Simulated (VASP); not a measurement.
Write the native input for VASP 6.6.1 that does the following.

| Quantity | Value |
| --- | --- |
| Task | electric field gradients |
| Functional | PBEsol |
| Potentials or basis | VASP PAW PBE potentials, release 64 (Ti_sv, C) |
| Cutoff | 520 eV |
| k mesh | 14 × 14 × 14 |
| Occupations | fermi-dirac, width 0.03 eV |
| Spin | no spin polarisation |
| Dipole correction | no |
| Further INCAR settings | ALGO = Normal; EDIFF = 1e-08; NBANDS = 15 |

The structure of TiC lies in POSCAR:

```
TiC
1.0
   -0.0216400000      2.1531800000      2.1531800000
    2.1531800000     -0.0216400000      2.1531800000
    2.1531800000      2.1531800000     -0.0216400000
Ti C
1 1
Direct
    0.0000000000      0.0000000000      0.0000000000
    0.5000000000      0.5000000000      0.5000000000
```

This cell differs from its parent crystal: equal xy, yz and zx shear strains of -1 %.

These files were run (other wordings do the same):

INCAR

```
SYSTEM = TiC
PREC     = Accurate       ! precision mode
ENCUT    = 520            ! plane-wave cutoff, eV
EDIFF    = 1E-8           ! SCF threshold, eV
ISMEAR   = -1             ! smearing method
SIGMA    = 0.03           ! smearing width, eV
LREAL    = .FALSE.        ! projectors in reciprocal space
LASPH    = .TRUE.         ! aspherical terms in the spheres
NELM     = 60             ! most SCF steps
ALGO     = Normal         ! electronic algorithm
ISIF     = 2              ! what is computed and relaxed
LWAVE    = .FALSE.        ! write WAVECAR
LCHARG   = .FALSE.        ! write CHGCAR
GGA      = PS             ! functional
LEFG     = .TRUE.       
NBANDS   = 15             ! bands
```

KPOINTS

```
Automatic mesh
0
G
  14 14 14
  0 0 0
```

Potentials or basis: VASP PAW PBE potentials, release 64 (Ti_sv, C).

Command:

```console
$ cat potpaw_PBE.64/Ti_sv/POTCAR potpaw_PBE.64/C/POTCAR > POTCAR
$ mpirun -np 1 vasp_std > vasp.out
```

It gave:

```json
{
 "Pressure": "-5.9 GPa",
 "Band gap on the k mesh": "zero (bands 8 and 9 overlap by 1.11 eV)",
 "Largest electric field gradient by atom": "Ti +0.4; C +0.9 V/Å²"
}
```

Caveat: the cell differs from its parent crystal (equal xy, yz and zx shear strains of -1 %); the cell stands under tension; without QUAD_EFG the Cq values of the log hold for a quadrupole moment of 1 mb, not for the nuclei; the PAW data sets were made with another functional, which shifts forces and pressure a little.

Run time: 76 s on 1 thread of Intel(R) Xeon(R) Platinum 8259CL CPU @ 2.50GHz (Skylake/Cascade Lake), with other jobs on the host, peak memory 0.21 GiB.
